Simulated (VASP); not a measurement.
# Nb in VASP: notebook, part 2 of 3

VASP 6.6.1. Earlier steps stand in the parts before.

## 3. Electric field gradients, PBEsol (equal xy, yz and zx shear strains of -3 %)

INCAR reads:

```
  PREC = Accurate
  ENCUT = 400
  EDIFF = 1E-8
  ISMEAR = -1
  SIGMA = 0.08
  LREAL = F
  LASPH = T
  NELM = 120
  ALGO = Normal
  ISIF = 2
  LWAVE = F
  LCHARG = F
  GGA = PS
  LEFG = T
  NBANDS = 12
  GGA_COMPAT = F
```

KPOINTS reads:

```
Automatic mesh
0
Gamma
  13 13 13
```

POSCAR reads:

```
Nb
1.0
   -0.0634500000      2.0832750000      2.0832750000
    2.0832750000     -0.0634500000      2.0832750000
    2.0832750000      2.0832750000     -0.0634500000
Nb
1
Direct
    0.0000000000      0.0000000000      0.0000000000
```

Potentials or basis: VASP PAW PBE potentials, release 64 (Nb_sv).

Started as:

```
$ cat potpaw_PBE.64/Nb_sv/POTCAR > POTCAR
$ mpirun -np 1 vasp_std > vasp.out
```

OUTCAR:

```text
PREC = Accurate
   ENCUT = 400
   EDIFF = 1E-8
   ISMEAR = -1
   LREAL = F
   LASPH = T
   NELM = 120
   ISIF = 2
   GGA = PS

 ion  position               nearest neighbor table
   1  0.000  0.000  0.000-

  LATTYP: Found a trigonal (rhomboedric) cell.
 ALAT       =     2.9468789174
 COS(alpha) =     0.4693254694

  Lattice vectors:

 A1 = (  -0.0634500000,   2.0832750000,   2.0832750000)
 A2 = (   2.0832750000,  -0.0634500000,   2.0832750000)
 A3 = (   2.0832750000,   2.0832750000,  -0.0634500000)

Analysis of symmetry for initial positions (statically):
=====================================================================
 Subroutine PRICEL returns:
 Original cell was already a primitive cell.

 Routine SETGRP: Setting up the symmetry group for a
 trigonal (rhombohedral) supercell.

 Subroutine GETGRP returns: Found 12 space group operations
 (whereof 12 operations were pure point group operations)
 out of a pool of 12 trial point group operations.

The static configuration has the point symmetry D_3d.

Analysis of symmetry for dynamics (positions and initial velocities):
=====================================================================
 Subroutine PRICEL returns:
 Original cell was already a primitive cell.

 Routine SETGRP: Setting up the symmetry group for a
 trigonal (rhombohedral) supercell.

 Subroutine GETGRP returns: Found 12 space group operations
 (whereof 12 operations were pure point group operations)
 out of a pool of 12 trial point group operations.

The dynamic configuration has the point symmetry D_3d.

 Subroutine INISYM returns: Found 12 space group operations
 (whereof 12 operations are pure point group operations),
 and found     1 'primitive' translations

----------------------------------------------------------------------------------------

                                     Primitive cell

  volume of cell :      18.9088

  direct lattice vectors                    reciprocal lattice vectors
    -0.063450000  2.083275000  2.083275000    -0.229311179  0.236514672  0.236514672
     2.083275000 -0.063450000  2.083275000     0.236514672 -0.229311179  0.236514672
     2.083275000  2.083275000 -0.063450000     0.236514672  0.236514672 -0.229311179

  length of vectors
     2.946878917  2.946878917  2.946878917     0.405539143  0.405539143  0.405539143

  position of ions in fractional coordinates (direct lattice)
     0.000000000  0.000000000  0.000000000

  ion indices of the primitive-cell ions
   primitive index   ion index
                 1           1

----------------------------------------------------------------------------------------

 KPOINTS: Automatic mesh

Automatic generation of k-mesh.
 Grid dimensions read from file:
 generate k-points for:   13   13   13

 Generating k-lattice:

  Cartesian coordinates                     Fractional coordinates (reciprocal lattice)
    -0.017639321  0.018193436  0.018193436     0.076923077 -0.000000000 -0.000000000
[... 65 lines left out ...]
   ISIF   =      2    stress and relaxation
   ISYM   =      2    0-nonsym 1-usesym 2-fastsym
   POTIM  = 0.5000    time-step for ionic-motion
   TEBEG  =    0.0;   TEEND  =   0.0 temperature during run
   PSTRESS=    0.0 pullay stress
   NELECT =      13.0000    total number of electrons
   NUPDOWN=      -1.0000    fix difference up-down
   EMIN   =  10.00;   EMAX   =-10.00  energy-range for DOS
   EFERMI =   0.00;   METHOD = LEGACY
   ISMEAR =    -1;   SIGMA  =   0.08  broadening in eV -4-tet -1-fermi 0-gaus
   EFERMI_NEDOS =   21; number of points for ismear=-14 and -15
   IALGO  =     38    algorithm
   IMIX   =      4    mixing-type and parameters
     AMIX     =   0.40;   BMIX     =  1.00
     AMIX_MAG =   1.60;   BMIX_MAG =  1.00
  volume/ion in A,a.u.               =      18.91       127.60
  Fermi-wavevector in a.u.,A,eV,Ry     =   1.444888  2.730443 28.404917  2.087702
  Thomas-Fermi vector in A             =   2.563132
   LORBIT       =      0    0 simple, 1 ext, 2 COOP (PROOUT), +10 PAW based schemes
   GGA     = PS    functional components
   LHFCALC =     F    Hartree Fock is set to
   AEXX    =    0.0000 exact exchange contribution
   IVDW    =     0    specifies the selected vdW correction
   LEPSILON=     F    determine dielectric tensor
   LRPA    =     F    only Hartree local field effects (RPA)
 non-spin polarized calculation
  energy-cutoff  :      400.00
  volume of cell :       18.91
 maximum number of plane-waves:       352
   NGX =  9   NGY =  9   NGZ =  9

 number of electron      13.0000003 magnetization

 Free energy of the ion-electron system (eV)
  ---------------------------------------------------
  ext. energy  EPLUGINS =         0.00000000
  ---------------------------------------------------
  free energy    TOTEN  =       -10.60362242 eV

  energy without entropy =      -10.56868098  energy(sigma->0) =      -10.58615170

 E-fermi :  10.7031     XC(G=0): -12.3780

 val. band max:       10.7005922801   @ k =   0.3846   0.3846   0.3846
 cond. band min:      10.7083949050   @ k =   0.3846   0.3846   0.1538
 fundamental gap:      0.0078026249
 Fermi energy:        10.7031469575

 k-point     1 :       0.0000    0.0000    0.0000
  band No.  band energies     occupation
      1     -43.9506      2.00000
      2     -19.4120      2.00000
      3     -19.4120      2.00000
      4     -19.2991      2.00000
      5       4.5237      2.00000
      6      10.5961      1.58421
      7      10.5961      1.58421
      8      11.3211      0.00088
      9      13.4478      0.00000
     10      13.4478      0.00000
     11      22.5511      0.00000
     12      26.9313      0.00000
[... 331 lines left out ...]
 k-point    24 :       0.4615    0.1538    0.0000
  band No.  band energies     occupation
      1     -43.7618      2.00000
      2     -20.4132      2.00000
      3     -19.6560      2.00000
      4     -19.5412      2.00000
      5       7.5405      2.00000
      6       9.6411      2.00000
      7      10.5892      1.61188
      8      11.7136      0.00001
      9      15.3759      0.00000
     10      15.8642      0.00000
     11      21.2803      0.00000
     12      24.2286      0.00000

 [... further k-points ...]
[... 5 lines left out ...]
  --------------------------------------------------------------------------------------
  -------------------------------------------------------------------------------------
  Total       -0.9073918     -0.9073918     -0.9073918     -0.1177476     -0.1177476     -0.1177476
  in kB      -76.8848039    -76.8848039    -76.8848039     -9.9769460     -9.9769460     -9.9769460
  external PRESSURE =     -76.8848039 kB  Pullay stress =       0.0000000 kB

 VOLUME and BASIS-vectors are now :
 -----------------------------------------------------------------------------
  energy-cutoff  :      400.00
  volume of cell :       18.91
      direct lattice vectors                 reciprocal lattice vectors
    -0.063450000  2.083275000  2.083275000    -0.229311179  0.236514672  0.236514672
     2.083275000 -0.063450000  2.083275000     0.236514672 -0.229311179  0.236514672
     2.083275000  2.083275000 -0.063450000     0.236514672  0.236514672 -0.229311179

 POSITION                                       TOTAL-FORCE (eV/Angst)
 -----------------------------------------------------------------------------------
      0.00000      0.00000      0.00000         0.000000      0.000000     -0.000000
 -----------------------------------------------------------------------------------
    total drift:                                0.000000      0.000000      0.000000

  FREE ENERGIE OF THE ION-ELECTRON SYSTEM (eV)
  ---------------------------------------------------
  free  energy   TOTEN  =       -10.6036224235 eV

  energy  without entropy=      -10.5686809811  energy(sigma->0) =      -10.58615170

 Electric field gradients (V/A^2)
---------------------------------------------------------------------
 ion       V_xx      V_yy      V_zz      V_xy      V_xz      V_yz
---------------------------------------------------------------------
   1      -0.000    -0.000     0.000     4.222     4.222     4.222
---------------------------------------------------------------------

 Electric field gradients after diagonalization (V/A^2)
 (convention: |V_zz| > |V_xx| > |V_yy|)
----------------------------------------------------------------------
 ion       V_xx      V_yy      V_zz     asymmetry (V_yy - V_xx)/ V_zz
----------------------------------------------------------------------
   1      -4.222    -4.222     8.444       0.000
----------------------------------------------------------------------

           NMR quadrupolar parameters

 Cq : quadrupolar parameter    Cq=e*Q*V_zz/h
 eta: asymmetry parameters     (V_yy - V_xx)/ V_zz
 Q  : nuclear electric quadrupole moment in mb (millibarn)
----------------------------------------------------------------------
 ion       Cq(MHz)       eta       Q (mb)
----------------------------------------------------------------------
   1       0.020       0.000       1.000
----------------------------------------------------------------------
```

OSZICAR:

```text
N       E                     dE             d eps       ncg     rms          rms(c)
DAV:   1     0.937494898303E+02    0.93749E+02   -0.62913E+03  5584   0.881E+02
DAV:   2    -0.766528067108E+01   -0.10141E+03   -0.98013E+02  6304   0.333E+02
DAV:   3    -0.109834053493E+02   -0.33181E+01   -0.32033E+01  7992   0.517E+01
DAV:   4    -0.111506225251E+02   -0.16722E+00   -0.16648E+00  7324   0.110E+01
DAV:   5    -0.111575356336E+02   -0.69131E-02   -0.69110E-02  8292   0.179E+00    0.710E+00
DAV:   6    -0.106667418812E+02    0.49079E+00   -0.73319E-01  8700   0.991E+00    0.246E+00
DAV:   7    -0.106015484664E+02    0.65193E-01   -0.20915E-01  9152   0.514E+00    0.970E-01
DAV:   8    -0.106035857979E+02   -0.20373E-02   -0.11373E-02  6540   0.136E+00    0.514E-02
DAV:   9    -0.106036152099E+02   -0.29412E-04   -0.60018E-04  9076   0.244E-01    0.238E-02
DAV:  10    -0.106036247989E+02   -0.95890E-05   -0.13526E-05  6572   0.450E-02    0.662E-03
DAV:  11    -0.106036225092E+02    0.22897E-05   -0.17943E-06  8924   0.160E-02    0.362E-03
DAV:  12    -0.106036225205E+02   -0.11237E-07   -0.26252E-07  6688   0.781E-03    0.685E-04
DAV:  13    -0.106036224222E+02    0.98254E-07   -0.77357E-09  5168   0.117E-03    0.279E-04
DAV:  14    -0.106036224235E+02   -0.13069E-08   -0.17477E-09  4000   0.431E-04
   1 F= -.10603622E+02 E0= -.10586152E+02  d E =-.349414E-01
```

stdout:

```text
POSCAR found type information on POSCAR Nb
 POSCAR found :  1 types and       1 ions
 scaLAPACK will be used
 -----------------------------------------------------------------------------
|                                                                             |
|                                                                             |
|     You enforced a specific xc type in the INCAR file but a different       |
|     I HOPE YOU KNOW WHAT YOU ARE DOING!                                     |
|                                                                             |
 -----------------------------------------------------------------------------

 LDA part: xc-table for (Slater+PW92), standard interpolation
 POSCAR, INCAR and KPOINTS ok, starting setup
 FFT: planning ... GRIDC
 FFT: planning ... GRID_SOFT
 FFT: planning ... GRID
 WAVECAR not read
 entering main loop
ion   1
```

Wall time 30 s (1 thread of Intel Xeon 8481C, shared host); peak memory 0.15 GiB.

Results:

```
Free energy                             : -10.6036 eV
Pressure                                : -7.7 GPa
Band gap on the k mesh                  : zero (an odd number of electrons rules out a gap without spin polarisation)
Largest electric field gradient by atom : Nb +8.4 V/Å²
```

Stress tensor (GPa, compression positive):
```
-7.69 -1.00 -1.00
-1.00 -7.69 -1.00
-1.00 -1.00 -7.69
```

Levels at points of the mesh, in eV from the Fermi level:
| k point | band 2 | band 3 | band 4 | band 5 | band 6 | band 7 | band 8 | band 9 | band 10 | band 11 |
| --- | --- | --- | --- | --- | --- | --- | --- | --- | --- | --- |
| (0.00, 0.00, 0.00) | -30.12 | -30.12 | -30.00 | -6.18 | -0.11 | -0.11 | 0.62 | 2.74 | 2.74 | 11.85 |

Electric field gradients, principal values (V/Å²):
```csv
atom,least,middle,greatest (by size)
1 Nb,-4.222,-4.222,8.444
```

Caveat: the cell differs from its parent crystal (equal xy, yz and zx shear strains of -3 %); the cell stands under tension; without QUAD_EFG the Cq values of the log hold for a quadrupole moment of 1 mb, not for the nuclei; the PAW data sets were made with another functional, which shifts forces and pressure a little.

## 4. Electric field gradients, PBEsol (equal xy, yz and zx shear strains of +3 %)

INCAR reads:

```
ALGO = Normal
EDIFF = 1E-8
ENCUT = 400
GGA = PS
GGA_COMPAT = F
ISIF = 2
ISMEAR = -1
LASPH = T
LCHARG = F
LEFG = T
LREAL = F
LWAVE = F
NBANDS = 12
NELM = 120
PREC = Accurate
SIGMA = 0.08
```

KPOINTS reads:

```
k-points
0
Gamma
  13 13 13
```

POSCAR reads:

```
Nb
1.0
    0.0634500000      2.1467250000      2.1467250000
    2.1467250000      0.0634500000      2.1467250000
    2.1467250000      2.1467250000      0.0634500000
Nb
1
Direct
    0.0000000000      0.0000000000      0.0000000000
```

Potentials or basis: VASP PAW PBE potentials, release 64 (Nb_sv).

Started as:

```
$ cat potpaw_PBE.64/Nb_sv/POTCAR > POTCAR
$ mpirun -np 1 vasp_std > vasp.out
```

OUTCAR:

```text
EDIFF = 1E-8
   ENCUT = 400
   GGA = PS
   ISIF = 2
   ISMEAR = -1
   LASPH = T
   LREAL = F
   NELM = 120
   PREC = Accurate

 ion  position               nearest neighbor table
   1  0.000  0.000  0.000-

  LATTYP: Found a trigonal (rhomboedric) cell.
 ALAT       =     3.0365905805
 COS(alpha) =     0.5293254421

  Lattice vectors:

 A1 = (   0.0634500000,   2.1467250000,   2.1467250000)
 A2 = (   2.1467250000,   0.0634500000,   2.1467250000)
 A3 = (   2.1467250000,   2.1467250000,   0.0634500000)

Analysis of symmetry for initial positions (statically):
=====================================================================
 Subroutine PRICEL returns:
 Original cell was already a primitive cell.

 Routine SETGRP: Setting up the symmetry group for a
 trigonal (rhombohedral) supercell.

 Subroutine GETGRP returns: Found 12 space group operations
 (whereof 12 operations were pure point group operations)
 out of a pool of 12 trial point group operations.

The static configuration has the point symmetry D_3d.

Analysis of symmetry for dynamics (positions and initial velocities):
=====================================================================
 Subroutine PRICEL returns:
 Original cell was already a primitive cell.

 Routine SETGRP: Setting up the symmetry group for a
 trigonal (rhombohedral) supercell.

 Subroutine GETGRP returns: Found 12 space group operations
 (whereof 12 operations were pure point group operations)
 out of a pool of 12 trial point group operations.

The dynamic configuration has the point symmetry D_3d.

[... 152 lines left out ...]
      1     -43.9581      2.00000
      2     -19.4578      2.00000
      3     -19.3427      2.00000
      4     -19.3427      2.00000
      5       4.5235      2.00000
      6      10.4054      1.95848
      7      11.0455      0.03112
      8      11.0455      0.03112
      9      13.4452      0.00000
     10      13.4452      0.00000
     11      22.5443      0.00000
     12      26.6073      0.00000
[... 331 lines left out ...]
 k-point    24 :       0.4615    0.1538   -0.0000
  band No.  band energies     occupation
      1     -43.7544      2.00000
      2     -20.4102      2.00000
      3     -19.6742      2.00000
      4     -19.6327      2.00000
      5       7.5671      2.00000
      6       9.7749      1.99998
      7      10.7972      0.52084
      8      11.3373      0.00082
      9      15.2853      0.00000
     10      16.0134      0.00000
     11      21.5384      0.00000
     12      24.2628      0.00000

 [... further k-points ...]
[... 5 lines left out ...]
  --------------------------------------------------------------------------------------
  -------------------------------------------------------------------------------------
  Total       -0.8890800     -0.8890800     -0.8890800      0.1283861      0.1283861      0.1283861
  in kB      -75.3321946    -75.3321946    -75.3321946     10.8782211     10.8782211     10.8782211
  external PRESSURE =     -75.3321946 kB  Pullay stress =       0.0000000 kB

 VOLUME and BASIS-vectors are now :
 -----------------------------------------------------------------------------
  energy-cutoff  :      400.00
  volume of cell :       18.91
      direct lattice vectors                 reciprocal lattice vectors
     0.063450000  2.146725000  2.146725000    -0.243501964  0.236511477  0.236511477
     2.146725000  0.063450000  2.146725000     0.236511477 -0.243501964  0.236511477
     2.146725000  2.146725000  0.063450000     0.236511477  0.236511477 -0.243501964

 POSITION                                       TOTAL-FORCE (eV/Angst)
 -----------------------------------------------------------------------------------
      0.00000      0.00000      0.00000         0.000000     -0.000000      0.000000
 -----------------------------------------------------------------------------------
    total drift:                                0.000000      0.000000      0.000000

  FREE ENERGIE OF THE ION-ELECTRON SYSTEM (eV)
  ---------------------------------------------------
  free  energy   TOTEN  =       -10.6043725481 eV

  energy  without entropy=      -10.5712302693  energy(sigma->0) =      -10.58780141

 Electric field gradients (V/A^2)
---------------------------------------------------------------------
 ion       V_xx      V_yy      V_zz      V_xy      V_xz      V_yz
---------------------------------------------------------------------
   1      -0.000    -0.000     0.000    -4.059    -4.059    -4.059
---------------------------------------------------------------------

 Electric field gradients after diagonalization (V/A^2)
 (convention: |V_zz| > |V_xx| > |V_yy|)
----------------------------------------------------------------------
 ion       V_xx      V_yy      V_zz     asymmetry (V_yy - V_xx)/ V_zz
----------------------------------------------------------------------
   1       4.059     4.059    -8.117       0.000
----------------------------------------------------------------------

           NMR quadrupolar parameters

 Cq : quadrupolar parameter    Cq=e*Q*V_zz/h
 eta: asymmetry parameters     (V_yy - V_xx)/ V_zz
 Q  : nuclear electric quadrupole moment in mb (millibarn)
----------------------------------------------------------------------
 ion       Cq(MHz)       eta       Q (mb)
----------------------------------------------------------------------
   1      -0.020       0.000       1.000
----------------------------------------------------------------------
```

OSZICAR:

```text
N       E                     dE             d eps       ncg     rms          rms(c)
DAV:   1     0.937002867859E+02    0.93700E+02   -0.62999E+03  5616   0.881E+02
DAV:   2    -0.778193301623E+01   -0.10148E+03   -0.98090E+02  6268   0.331E+02
DAV:   3    -0.109930489714E+02   -0.32111E+01   -0.30957E+01  7900   0.509E+01
DAV:   4    -0.111537707864E+02   -0.16072E+00   -0.16002E+00  7416   0.111E+01
DAV:   5    -0.111607460616E+02   -0.69753E-02   -0.69728E-02  8252   0.180E+00    0.710E+00
DAV:   6    -0.106687614438E+02    0.49198E+00   -0.73413E-01  8760   0.991E+00    0.247E+00
DAV:   7    -0.106023114741E+02    0.66450E-01   -0.21342E-01  9140   0.519E+00    0.980E-01
DAV:   8    -0.106043404378E+02   -0.20290E-02   -0.11503E-02  6548   0.137E+00    0.564E-02
DAV:   9    -0.106043648533E+02   -0.24416E-04   -0.62576E-04  9096   0.253E-01    0.229E-02
DAV:  10    -0.106043749713E+02   -0.10118E-04   -0.14684E-05  6548   0.473E-02    0.626E-03
DAV:  11    -0.106043726265E+02    0.23448E-05   -0.17845E-06  8900   0.146E-02    0.384E-03
DAV:  12    -0.106043726460E+02   -0.19467E-07   -0.30199E-07  6624   0.831E-03    0.622E-04
DAV:  13    -0.106043725488E+02    0.97122E-07   -0.82613E-09  5124   0.129E-03    0.297E-04
DAV:  14    -0.106043725481E+02    0.74806E-09   -0.19921E-09  4008   0.422E-04
   1 F= -.10604373E+02 E0= -.10587801E+02  d E =-.331423E-01
```

Wall time 31 s (1 thread of Intel Xeon 8481C, shared host); peak memory 0.15 GiB.

Results:

| Quantity | Value |
| --- | --- |
| Free energy | -10.6044 eV |
| Pressure | -7.5 GPa |
| Band gap on the k mesh | zero (an odd number of electrons rules out a gap without spin polarisation) |
| Largest electric field gradient by atom | Nb -8.1 V/Å² |

Stress tensor (GPa, compression positive):
```
-7.53  1.09  1.09
 1.09 -7.53  1.09
 1.09  1.09 -7.53
```

Levels at points of the mesh, in eV from the Fermi level:
```
           k point  band 3  band 4  band 5  band 6  band 7  band 8  band 9  band 10
(0.00, 0.00, 0.00)  -30.06  -30.06   -6.19   -0.31    0.33    0.33    2.73     2.73
```

Electric field gradients, principal values (V/Å²):
```
atom  least  middle  greatest (by size)
1 Nb  4.059   4.059              -8.117
```

Caveat: the cell differs from its parent crystal (equal xy, yz and zx shear strains of +3 %); the cell stands under tension; without QUAD_EFG the Cq values of the log hold for a quadrupole moment of 1 mb, not for the nuclei; the PAW data sets were made with another functional, which shifts forces and pressure a little.

[end of part 2 of 3]
